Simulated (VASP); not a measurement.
Wanted: the native input for a VASP 6.6.1 run.

```yaml
Task: single point
Functional: PBE
Potentials_or_basis: VASP PAW PBE potentials, release 64 (I, Os)
Cutoff: 600 eV
k_mesh: 9 × 9 × 9
Occupations: fermi-dirac, width 0.1 eV
Spin: no spin polarisation
Dipole_correction: no
Further_INCAR_settings: ALGO = Normal; EDIFF = 1e-06; NBANDS = 14
```

The structure of OsI lies in POSCAR:

```
OsI
1.0
    3.7458730000      0.0000000000      0.0000000000
    0.0000000000      3.7458730000      0.0000000000
    0.0000000000      0.0000000000      3.7458730000
I Os
1 1
Direct
    0.0000000000      0.0000000000      0.0000000000
    0.5000000000      0.5000000000      0.5000000000
```

These files were run (other wordings do the same):

INCAR

```
  ALGO = Normal
  EDIFF = 1E-6
  ENCUT = 600
  GGA = PE
  GGA_COMPAT = F
  ISIF = 2
  ISMEAR = -1
  LASPH = T
  LCHARG = T
  LELF = T
  LREAL = F
  LVHAR = T
  LWAVE = F
  NBANDS = 14
  NELM = 120
  PREC = Accurate
  SIGMA = 0.1
```

KPOINTS

```
k-points
0
Gamma
  9 9 9
```

Potentials or basis: VASP PAW PBE potentials, release 64 (I, Os).

Command:

```sh
$ cat potpaw_PBE.64/I/POTCAR potpaw_PBE.64/Os/POTCAR > POTCAR
$ mpirun -np 1 vasp_std > vasp.out
```

Results of the run:

| Property | Result |
| --- | --- |
| Pressure | -18.4 GPa |
| Band gap on the k mesh | zero (an odd number of electrons rules out a gap without spin polarisation) |

Caveat: the cell stands under tension; spin-orbit coupling is left out, which moves the levels of the heavy elements; an odd number of electrons without spin polarisation forces a metal; a magnetic or distorted state may lie lower.

Wall time 24 s on 1 thread of Intel Xeon 8481C, on a shared host, peak memory 0.19 GiB.
